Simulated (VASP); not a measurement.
# MgZrH5 (P4/mmm) in VASP: further runs, part 2 of 2

VASP 6.6.1.

## Step 3: Single point, PBE

This run uses another cell than the first one, of 8.84 Å³/atom.

The input, INCAR:

```
  ALGO = Normal
  EDIFF = 1E-6
  ENCUT = 520
  GGA = PE
  ISIF = 2
  ISMEAR = 0
  LASPH = T
  LCHARG = T
  LELF = T
  LREAL = F
  LVHAR = T
  LWAVE = F
  NBANDS = 18
  NELM = 80
  PREC = Accurate
  SIGMA = 0.1
```

The input, KPOINTS:

```
k-points
0
Gamma
  6 6 4
```

The input, POSCAR:

```
MgZrH5
1.0
    3.2516519700      0.0000000000      0.0000000000
    0.0000000000      3.2516519700      0.0000000000
    0.0000000000      0.0000000000      5.8509846700
Mg Zr H
1 1 5
Direct
    0.5000000000      0.5000000000      0.0000000000
    0.0000000000      0.0000000000      0.5000000000
    0.0000000000      0.5000000000      0.3029820900
    0.0000000000      0.5000000000      0.6970179100
    0.5000000000      0.0000000000      0.3029820900
    0.5000000000      0.0000000000      0.6970179100
    0.0000000000      0.0000000000      0.0000000000
```

Potentials or basis: VASP PAW PBE potentials, release 64 (Mg, Zr_sv, H).

Started as:

```sh
$ cat potpaw_PBE.64/Mg/POTCAR potpaw_PBE.64/Zr_sv/POTCAR potpaw_PBE.64/H/POTCAR > POTCAR
$ mpirun -np 1 vasp_std > vasp.out
```

OUTCAR:

```text
EDIFF = 1E-6
   ENCUT = 520
   GGA = PE
   ISIF = 2
   ISMEAR = 0
   LASPH = T
   LREAL = F
   NELM = 80
   PREC = Accurate

 ion  position               nearest neighbor table
   1  0.500  0.500  0.000-   2 3.72   2 3.72   2 3.72   2 3.72   2 3.72   2 3.72   2 3.72   2 3.72

   2  0.000  0.000  0.500-   3 1.99   4 1.99   5 1.99   6 1.99   3 1.99   4 1.99   5 1.99   6 1.99
                             1 3.72   1 3.72   1 3.72   1 3.72   1 3.72   1 3.72   1 3.72   1 3.72
   3  0.000  0.500  0.303-   2 1.99   2 1.99
   4  0.000  0.500  0.697-   2 1.99   2 1.99
   5  0.500  0.000  0.303-   2 1.99   2 1.99
   6  0.500  0.000  0.697-   2 1.99   2 1.99
   7  0.000  0.000  0.000-

  LATTYP: Found a simple tetragonal cell.
 ALAT       =     3.2516519700
 C/A-ratio  =     1.7993883491

  Lattice vectors:

 A1 = (   3.2516519700,   0.0000000000,   0.0000000000)
 A2 = (   0.0000000000,   3.2516519700,   0.0000000000)
 A3 = (   0.0000000000,   0.0000000000,   5.8509846700)

Analysis of symmetry for initial positions (statically):
=====================================================================
 Subroutine PRICEL returns:
 Original cell was already a primitive cell.

 Routine SETGRP: Setting up the symmetry group for a
 simple tetragonal supercell.

 Subroutine GETGRP returns: Found 16 space group operations
 (whereof 16 operations were pure point group operations)
 out of a pool of 16 trial point group operations.

The static configuration has the point symmetry D_4h.

Analysis of symmetry for dynamics (positions and initial velocities):
=====================================================================
 Subroutine PRICEL returns:
 Original cell was already a primitive cell.

 Routine SETGRP: Setting up the symmetry group for a
 simple tetragonal supercell.

 Subroutine GETGRP returns: Found 16 space group operations
 (whereof 16 operations were pure point group operations)
[... 136 lines left out ...]
   LORBIT       =      0    0 simple, 1 ext, 2 COOP (PROOUT), +10 PAW based schemes
   GGA     = PE    functional components
   LHFCALC =     F    Hartree Fock is set to
   AEXX    =    0.0000 exact exchange contribution
   IVDW    =     0    specifies the selected vdW correction
   LEPSILON=     F    determine dielectric tensor
   LRPA    =     F    only Hartree local field effects (RPA)
 non-spin polarized calculation
 Gauss-broadening in eV      SIGMA  =   0.10
  energy-cutoff  :      520.00
  volume of cell :       61.86
 maximum number of plane-waves:      1696
   NGX = 13   NGY = 13   NGZ = 21

 number of electron      18.9999993 magnetization

 Free energy of the ion-electron system (eV)
  ---------------------------------------------------
  ext. energy  EPLUGINS =         0.00000000
  ---------------------------------------------------
  free energy    TOTEN  =       -27.78579445 eV

  energy without entropy =      -27.77586859  energy(sigma->0) =      -27.78083152

 E-fermi :   5.3019     XC(G=0):  -9.8555

 val. band max:        5.2893156814   @ k =   0.5000   0.1667   0.5000
 cond. band min:       5.3171176991   @ k =   0.5000   0.1667   0.2500
 fundamental gap:      0.0278020178
 Fermi energy:         5.3018696607

 k-point     1 :       0.0000    0.0000    0.0000
  band No.  band energies     occupation
      1     -44.1507      2.00000
      2     -22.3444      2.00000
      3     -21.9383      2.00000
      4     -21.9383      2.00000
      5      -4.5916      2.00000
      6      -0.7793      2.00000
[... 481 lines left out ...]
      5      -1.3947      2.00000
      6      -1.0955      2.00000
[... 10 lines left out ...]
     17      14.0153      0.00000
     18      14.1334      0.00000

 [... further k-points ...]

------------------------ aborting loop because EDIFF is reached ----------------------------------------

  FORCE on cell =-STRESS in cart. coord.  units (eV):
  Direction    XX          YY          ZZ          XY          YZ          ZX
  --------------------------------------------------------------------------------------
  -------------------------------------------------------------------------------------
  Total        0.5074100      0.5074100     -3.4919930      0.0000000      0.0000000     -0.0000000
  in kB       13.1411252     13.1411252    -90.4371508      0.0000000      0.0000000     -0.0000000
  external PRESSURE =     -21.3849668 kB  Pullay stress =       0.0000000 kB

 VOLUME and BASIS-vectors are now :
 -----------------------------------------------------------------------------
  energy-cutoff  :      520.00
  volume of cell :       61.86
      direct lattice vectors                 reciprocal lattice vectors
     3.251651970  0.000000000  0.000000000     0.307535988  0.000000000  0.000000000
     0.000000000  3.251651970  0.000000000     0.000000000  0.307535988  0.000000000
     0.000000000  0.000000000  5.850984670     0.000000000  0.000000000  0.170911403

 POSITION                                       TOTAL-FORCE (eV/Angst)
 -----------------------------------------------------------------------------------
      1.62583      1.62583      0.00000        -0.000000     -0.000000      0.000000
      0.00000      0.00000      2.92549        -0.000000     -0.000000      0.000000
      0.00000      1.62583      1.77274        -0.000000      0.000000     -0.534325
      0.00000      1.62583      4.07824         0.000000      0.000000      0.534325
      1.62583      0.00000      1.77274         0.000000     -0.000000     -0.534325
      1.62583      0.00000      4.07824        -0.000000      0.000000      0.534325
      0.00000      0.00000      0.00000        -0.000000     -0.000000      0.000000
 -----------------------------------------------------------------------------------
    total drift:                                0.000000      0.000000      0.000000

  FREE ENERGIE OF THE ION-ELECTRON SYSTEM (eV)
  ---------------------------------------------------
  free  energy   TOTEN  =       -27.7857944479 eV

  energy  without entropy=      -27.7758685938  energy(sigma->0) =      -27.78083152
```

Run time: 70 s. Hardware: 1 thread of Intel Xeon 8259CL, shared host; peak memory 0.16 GiB.

Results:

| Quantity | Value |
| --- | --- |
| Free energy | -27.7858 eV |
| Pressure | -2.1 GPa |
| Largest force | 0.534 eV/Å |
| Band gap on the k mesh | zero (an odd number of electrons rules out a gap without spin polarisation) |

Forces in eV/Å, atoms in the order of the input:
```
Mg   0.000  0.000  0.000
Zr   0.000  0.000  0.000
H    0.000  0.000 -0.534
H    0.000  0.000  0.534
H    0.000  0.000 -0.534
H    0.000  0.000  0.534
H    0.000  0.000  0.000
```

Stress tensor (GPa, compression positive):
```
 1.31  0.00  0.00
 0.00  1.31  0.00
 0.00  0.00 -9.04
```

Caveat: the stress differs along the axes, from -9 to 1 GPa; an odd number of electrons without spin polarisation forces a metal; a magnetic or distorted state may lie lower.

## Step 4: Relaxation of cell and atoms, PBE

This run uses another cell than the first one, of 8.84 Å³/atom.

The input, INCAR:

```
PREC     = Accurate       # precision mode
ENCUT    = 600            # plane-wave cutoff, eV
EDIFF    = 1E-6           # SCF threshold, eV
ISMEAR   = 0              # smearing method
SIGMA    = 0.1            # smearing width, eV
LREAL    = F              # projectors in reciprocal space
LASPH    = T              # aspherical terms in the spheres
NELM     = 80             # most SCF steps
ALGO     = Normal         # electronic algorithm
ISIF     = 3              # what is computed and relaxed
LWAVE    = F              # write WAVECAR
LCHARG   = F              # write CHGCAR
GGA      = PE             # functional
IBRION   = 2              # ionic algorithm
NSW      = 90             # ionic steps
EDIFFG   = -0.04          # ionic threshold
```

The input, KPOINTS:

```
Automatic mesh
0
Gamma
  6 6 4
```

POSCAR is that of step 3.

Started as:

```sh
$ cat potpaw_PBE.64/Mg/POTCAR potpaw_PBE.64/Zr_sv/POTCAR potpaw_PBE.64/H/POTCAR > POTCAR
$ mpirun -np 1 vasp_std > vasp.out
```

Run time: 7.5 min. Hardware: 1 thread of Intel Xeon 8259CL, shared host; peak memory 0.19 GiB.

The run converged. Its results:

```
Free energy                           : -28.8941 eV
Relaxed volume                        : 7.76 Å³/atom
Relaxed cell                          : a = 3.511 Å, b = 3.511 Å, c = 4.406 Å, α = 90.00°, β = 90.00°, γ = 90.00°
Space group after relaxing (to 0.1 Å) : P4/mmm (No. 123)
Energy gained by relaxing             : 157.9 meV/atom
Ionic steps                           : 9
Pressure after relaxing               : 0.3 GPa
Largest force after relaxing          : 0.010 eV/Å
Band gap on the k mesh                : zero (an odd number of electrons rules out a gap without spin polarisation)
```

Forces on the atoms (eV/Å):
```
Mg   0.000  0.000  0.000
Zr   0.000  0.000  0.000
H    0.000  0.000 -0.010
H    0.000  0.000  0.010
H    0.000  0.000 -0.010
H    0.000  0.000  0.010
H    0.000  0.000  0.000
```

Stress tensor (GPa, compression positive):
```
0.42 0.00 0.00
0.00 0.42 0.00
0.00 0.00 0.02
```

Step by step:
```
step  energy change (eV)  largest force (eV/Å)  pressure (GPa)  volume (Å³)
   1              0.0000                0.5338           -2.02        61.86
   2             -0.1437                0.4834           -2.27        60.86
   3             -0.5708                0.3537           -1.82        57.71
   4             -0.9807                0.1242            7.21        50.83
   5             -1.0425                0.4218            0.86        53.47
   6             -1.0503                0.3578            2.22        52.84
   7             -1.0920                0.1903            0.42        53.94
   8             -1.1026                0.0614           -0.90        54.86
   9             -1.1053                0.0099            0.29        54.32
```

Final structure:
```
Mg Zr H
1.0
     3.51121    0.00000    0.00000
     0.00000    3.51121    0.00000
     0.00000    0.00000    4.40597
Mg Zr H
1 1 5
Direct
  0.50000 0.50000 0.00000
  0.00000 0.00000 0.50000
  0.00000 0.50000 0.26465
  0.00000 0.50000 0.73535
  0.50000 0.00000 0.26465
  0.50000 0.00000 0.73535
  0.00000 0.00000 0.00000
```

Levels at points of the mesh, in eV from the Fermi level:
| k point | band 6 | band 7 | band 8 | band 9 | band 10 | band 11 | band 12 | band 13 |
| --- | --- | --- | --- | --- | --- | --- | --- | --- |
| (0.00, 0.00, 0.00) | -5.95 | -4.33 | -4.32 | -0.19 | 1.11 | 1.11 | 2.60 | 4.94 |
| (0.50, 0.00, 0.00) | -6.85 | -5.06 | -4.01 | -2.38 | 0.70 | 1.50 | 3.56 | 4.18 |
| (0.50, 0.50, 0.00) | -5.68 | -5.47 | -4.58 | -4.58 | -3.31 | 3.29 | 4.40 | 4.50 |
| (0.00, 0.00, 0.50) | -8.17 | -5.35 | -2.23 | 0.08 | 0.26 | 0.26 | 0.33 | 2.66 |
| (0.50, 0.00, 0.50) | -6.68 | -6.43 | -4.89 | -0.03 | 0.78 | 0.84 | 0.87 | 3.97 |
| (0.50, 0.50, 0.50) | -6.32 | -3.93 | -3.92 | -3.92 | -2.59 | 0.71 | 1.33 | 3.31 |

Caveat: a cell axis changed by over 15 % at a fixed basis, so the end point is rough; an odd number of electrons without spin polarisation forces a metal; a magnetic or distorted state may lie lower.

## Step 5: Single point, PBE

The input, INCAR:

```
PREC = Accurate
ENCUT = 520
EDIFF = 1E-6
ISMEAR = 0
SIGMA = 0.1
LREAL = F
LASPH = T
NELM = 80
ALGO = Normal
ISIF = 2
LWAVE = F
LCHARG = F
GGA = PE
NBANDS = 18
```

The input, KPOINTS:

```
Automatic mesh
0
Gamma
  10 10 8
```

The input, POSCAR:

```
MgZrH5
1.0
    3.5138800343      0.0000000000      0.0000000000
    0.0000000000      3.5138800343      0.0000000000
    0.0000000000      0.0000000000      4.4075079777
Mg Zr H
1 1 5
Direct
    0.5000000000      0.5000000000      0.0000000000
    0.0000000000      0.0000000000      0.5000000000
    0.0000000000      0.5000000000      0.2646807793
    0.0000000000      0.5000000000      0.7353192207
    0.5000000000      0.0000000000      0.2646807793
    0.5000000000      0.0000000000      0.7353192207
    0.0000000000      0.0000000000      0.0000000000
```

Started as:

```sh
$ cat potpaw_PBE.64/Mg/POTCAR potpaw_PBE.64/Zr_sv/POTCAR potpaw_PBE.64/H/POTCAR > POTCAR
$ mpirun -np 1 vasp_std > vasp.out
```

It took 3.4 min on 1 thread of Intel Xeon 8259CL, shared host; peak memory 0.22 GiB.

Results (log left out):

| Item | Value |
| --- | --- |
| Free energy | -28.9697 eV |
| Pressure | -0.3 GPa |
| Largest force | 0.009 eV/Å |
| Band gap on the k mesh | zero (an odd number of electrons rules out a gap without spin polarisation) |

Forces in eV/Å, atoms in the order of the input:
```
Mg   0.000  0.000  0.000
Zr   0.000  0.000  0.000
H    0.000  0.000 -0.009
H    0.000  0.000  0.009
H    0.000  0.000 -0.009
H    0.000  0.000  0.009
H    0.000  0.000  0.000
```

Levels at points of the mesh, in eV from the Fermi level:
```tsv
k point	band 5	band 6	band 7	band 8	band 9	band 10	band 11	band 12	band 13	band 14
(0.00, 0.00, 0.00)	-10.81	-6.22	-4.60	-4.58	-0.47	0.85	0.85	2.33	3.85	3.85
(0.50, 0.00, 0.00)	-8.79	-7.12	-5.32	-4.27	-2.65	0.43	1.25	3.28	3.28	3.89
(0.50, 0.50, 0.00)	-5.96	-5.96	-5.72	-4.84	-4.84	-3.58	3.02	4.12	4.22	4.38
(0.00, 0.00, 0.50)	-9.00	-8.44	-5.63	-2.51	-0.19	0.00	0.00	0.08	2.39	6.79
(0.50, 0.00, 0.50)	-7.44	-6.94	-6.71	-5.16	-0.30	0.54	0.59	0.60	3.54	3.71
(0.50, 0.50, 0.50)	-6.58	-6.58	-4.20	-4.20	-4.18	-2.86	0.43	1.09	3.04	4.73
```

Caveat: an odd number of electrons without spin polarisation forces a metal; a magnetic or distorted state may lie lower.

## Step 6: Single point, PBE

The input, INCAR:

```
SYSTEM = MgZrH5
PREC     = Accurate       ! precision mode
ENCUT    = 520            ! plane-wave cutoff, eV
EDIFF    = 1E-6           ! SCF threshold, eV
ISMEAR   = 0              ! smearing method
SIGMA    = 0.1            ! smearing width, eV
LREAL    = .False.        ! projectors in reciprocal space
LASPH    = .True.         ! aspherical terms in the spheres
NELM     = 60             ! most SCF steps
ALGO     = Normal         ! electronic algorithm
ISIF     = 2              ! what is computed and relaxed
LWAVE    = .False.        ! write WAVECAR
LCHARG   = .True.         ! write CHGCAR
GGA      = PE             ! functional
LELF     = .True.         ! ELF
LVHAR    = .True.       
NBANDS   = 18             ! bands
```

The input, KPOINTS:

```
regular mesh
0
Gamma
  10 10 8
  0 0 0
```

POSCAR is that of step 5.

Potentials or basis: VASP PAW PBE potentials, release 64 (Mg, Zr_sv, H).

Started as:

```sh
$ cat potpaw_PBE.64/Mg/POTCAR potpaw_PBE.64/Zr_sv/POTCAR potpaw_PBE.64/H/POTCAR > POTCAR
$ mpirun -np 1 vasp_std > vasp.out
```

Wall time 3.5 min (1 thread of Intel Xeon 8259CL, shared host); peak memory 0.22 GiB.

The run converged. Its results:

```yaml
Free_energy: -28.9697 eV
Pressure: -0.3 GPa
Largest_force: 0.009 eV/Å
Band_gap_on_the_k_mesh: zero (an odd number of electrons rules out a gap without spin polarisation)
```

Forces on the atoms (eV/Å):
```
Mg   0.000  0.000  0.000
Zr   0.000  0.000  0.000
H    0.000  0.000 -0.009
H    0.000  0.000  0.009
H    0.000  0.000 -0.009
H    0.000  0.000  0.009
H    0.000  0.000  0.000
```

Levels at points of the mesh, in eV from the Fermi level:
```tsv
k point	band 5	band 6	band 7	band 8	band 9	band 10	band 11	band 12	band 13	band 14
(0.00, 0.00, 0.00)	-10.81	-6.22	-4.60	-4.58	-0.47	0.85	0.85	2.33	3.85	3.85
(0.50, 0.00, 0.00)	-8.79	-7.12	-5.32	-4.27	-2.65	0.43	1.25	3.28	3.28	3.89
(0.50, 0.50, 0.00)	-5.96	-5.96	-5.72	-4.84	-4.84	-3.58	3.02	4.12	4.22	4.38
(0.00, 0.00, 0.50)	-9.00	-8.44	-5.63	-2.51	-0.19	0.00	0.00	0.08	2.39	6.79
(0.50, 0.00, 0.50)	-7.44	-6.94	-6.71	-5.16	-0.30	0.54	0.59	0.60	3.54	3.71
(0.50, 0.50, 0.50)	-6.58	-6.58	-4.20	-4.20	-4.18	-2.86	0.43	1.09	3.04	4.73
```

Caveat: an odd number of electrons without spin polarisation forces a metal; a magnetic or distorted state may lie lower.

## Step 7: The runs side by side

| task | cell | k mesh | cutoff (eV) | gap on the mesh (eV) | pressure (GPa) | largest force (eV/Å) |
| --- | --- | --- | --- | --- | --- | --- |
| single point | a = 3.517, b = 3.517, c = 4.405 Å, 7 atoms, atomic positions A | 6 × 6 × 4 | 520 | none | -0.1 | 0.01 |
| single point | a = 3.252, b = 3.252, c = 5.851 Å, 7 atoms, atomic positions B | 6 × 6 × 4 | 520 | none | -2.1 | 0.53 |
| relaxation of cell and atoms | relaxed from a = 3.252, b = 3.252, c = 5.851 Å, 7 atoms, atomic positions B | 6 × 6 × 4 | 600 | none | 0.3 | 0.01 |
| single point | a = 3.514, b = 3.514, c = 4.408 Å, 7 atoms, atomic positions A | 10 × 10 × 8 | 520 | none | -0.3 | 0.01 |

Alike in all rows: level PBE; potentials or basis VASP PAW PBE potentials, release 64 (Mg, Zr_sv, H); no spin polarisation; smearing gaussian 0.1 eV.

Caveats: an odd number of electrons without spin polarisation forces a metal; a magnetic or distorted state may lie lower; the stress differs along the axes, from -9 to 1 GPa (at least some runs); a cell axis changed by over 15 % at a fixed basis, so the end point is rough (at least some runs).

Total energies depend on the potentials used, so only differences within one code and one set of settings carry meaning.

The gap in the log of VASP goes by the Fermi energy; the results here count the filled bands.